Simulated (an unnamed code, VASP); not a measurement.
# One calculation of Si7C, two programs

```
C Si
1.0
     0.00000   -2.59900   -2.59900
     2.59900    5.19800   -2.59900
     5.19800   -2.59900    2.59900
C Si
1 7
Direct
  0.75000 0.50000 0.25000
  0.50000 0.00000 0.50000
  0.25000 0.50000 0.75000
  0.00000 0.00000 0.00000
  0.81250 0.62500 0.93750
  0.56250 0.12500 0.18750
  0.31250 0.62500 0.43750
  0.06250 0.12500 0.68750
```

Alike in both runs: task single point; functional LDA; k mesh 6 × 6 × 4; occupations gaussian, width 0.1 eV; no spin polarisation.

|  | VASP | unnamed code |
| --- | --- | --- |
| version | VASP 6.6.1 | unnamed code |
| potentials or method | VASP PAW LDA potentials, release 64 (C, Si) | scalar-relativistic, plane waves, PAW |
| plane-wave cutoff (eV) | 600 | 420 |
| valence electrons in the cell | 32 | 32 |

|  | VASP | unnamed code | unnamed code less VASP |
| --- | --- | --- | --- |
| gap on the k mesh at the Fermi level (eV) | 0.08 | 0.08 | +0.004 |
| least direct gap on the mesh (eV) | 0.73 | 0.73 | +0.006 |
| pressure (GPa) | 0.9 | 0.8 | -0.08 |
| traceless stress, the component that is largest in VASP (GPa) | -0.40 | -0.40 | -0.001 |
| rms of the force components (eV/Å) | 1.246 | 1.247 | +0.0006 |

The unnamed code warns that its potentials were made for another functional, while VASP's fit it. LDA's correlation is that of Perdew and Zunger in VASP and of Perdew and Wang (1992) in the unnamed code. Atom by atom the forces differ by 0.001 eV/Å (rms over components).

Time and hardware:

|  | VASP | unnamed code |
| --- | --- | --- |
| wall time | not given | 3.1 s |
| run on | 1 core | 4 threads |
| processor | virtual AMD Turin | Intel Xeon Platinum 8488C (Sapphire Rapids) |
| launch command | `mpirun -np 1 vasp_std > vasp.out` | `dft run input.yaml --threads 4 --pin off --max-ram 12288MiB --backend cpu --events-out ev --progress --plain --runs-dir out` |

Each time is that of a single run on a host shared with other jobs, which can slow it. A run may also have computed things that aren't shown. The unnamed code was a development build.
